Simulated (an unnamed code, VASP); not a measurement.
# Two plane-wave programs on Nb

```
Nb
1.0
    -1.62402    1.62402    1.62402
     1.62402   -1.62402    1.62402
     1.62402    1.62402   -1.62402
Nb
1
Direct
  0.00000 0.00000 0.00000
```

Alike in both runs: functional LDA; k mesh 26 × 26 × 26; occupations gaussian, width 0.1 eV; no spin polarisation.

The unnamed code relaxed the structure, and its values are those at the end. VASP's run is a single point on that final structure, the one shown.

```csv
,VASP,unnamed code
version,VASP 6.6.1,unnamed code
potentials or method,"VASP PAW LDA potentials, release 64 (Nb_sv), cutoff 520 eV","scalar-relativistic, plane waves, PAW"
valence electrons in the cell,13,13
```

VASP gave:

```
gap on the k mesh at the Fermi level (eV) : none
pressure (GPa)                            : -0.2
```

Task: Estimate the unnamed code's values.

Result: gap on the k mesh at the Fermi level (eV): none; pressure (GPa): 0.0.

LDA's correlation is that of Perdew and Zunger in VASP and of Perdew and Wang (1992) in the unnamed code. A gap of «none» marks a metal or a gap that the smearing closes.

How long it took:

|  | unnamed code | VASP |
| --- | --- | --- |
| wall time | 6.7 s | not given |
| run on | 4 threads | 1 core |
| processor | Intel Xeon Platinum 8259CL (Skylake/Cascade Lake) | Intel Xeon 6975P-C (Granite Rapids) |
| launch command | `dft run input.yaml --threads 4 --pin off --max-ram 10240MiB --backend cpu --events-out ev --progress --plain --runs-dir out` | `mpirun -np 1 vasp_std > vasp.out` |

Each run was timed once on a host shared with other jobs, which can slow it. The unnamed code's time covers its whole relaxation, of 4 steps. The unnamed code was a development build.
